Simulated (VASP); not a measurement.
A run of VASP 6.6.1 is set up as follows.

INCAR

```
SYSTEM = BN
ALGO     = Normal         ! electronic algorithm
EDIFF    = 1E-6           ! SCF threshold, eV
ENCUT    = 600            ! plane-wave cutoff, eV
GGA      = PE             ! functional
GGA_COMPAT= .False.      
ISIF     = 2              ! what is computed and relaxed
ISMEAR   = 0              ! smearing method
IVDW     = 13             ! dispersion correction
LASPH    = .True.         ! aspherical terms in the spheres
LCHARG   = .False.        ! write CHGCAR
LREAL    = .False.        ! projectors in reciprocal space
LWAVE    = .False.        ! write WAVECAR
NBANDS   = 16             ! bands
NELM     = 120            ! most SCF steps
PREC     = Accurate       ! precision mode
SIGMA    = 0.02           ! smearing width, eV
```

The input KPOINTS:

```
k-points
0
Gamma
  18 18 6
  0 0 0
```

Contents of POSCAR:

```
BN
1.0
    2.4845122572      0.0000000000      0.0000000000
   -1.2422561286      2.1516507308      0.0000000000
    0.0000000000      0.0000000000      5.5677808617
B N
2 2
Direct
    0.3333333333      0.6666666667      0.2500000000
    0.6666666667      0.3333333333      0.7500000000
    0.3333333333      0.6666666667      0.7500000000
    0.6666666667      0.3333333333      0.2500000000
```

Potentials or basis: VASP PAW PBE potentials, release 64 (B, N).

Launch:

```bash
$ cat potpaw_PBE.64/B/POTCAR potpaw_PBE.64/N/POTCAR > POTCAR
$ mpirun -np 1 vasp_std > vasp.out
```

(1) Predict the dispersion energy per atom.

(2) Predict the band gap on the k mesh.

(3) Estimate the pressure.

## Answers

(1) -0.197 eV.

(2) 4.01 eV (least direct gap 4.33 eV).

(3) 12.4 GPa.

Caveat: the cell stands under pressure.

The PBE+D4 single point behind this (4 atoms in its input) needed 55 s on one MPI rank of Intel Xeon 8481C. The host was shared with other jobs, which can slow a run.
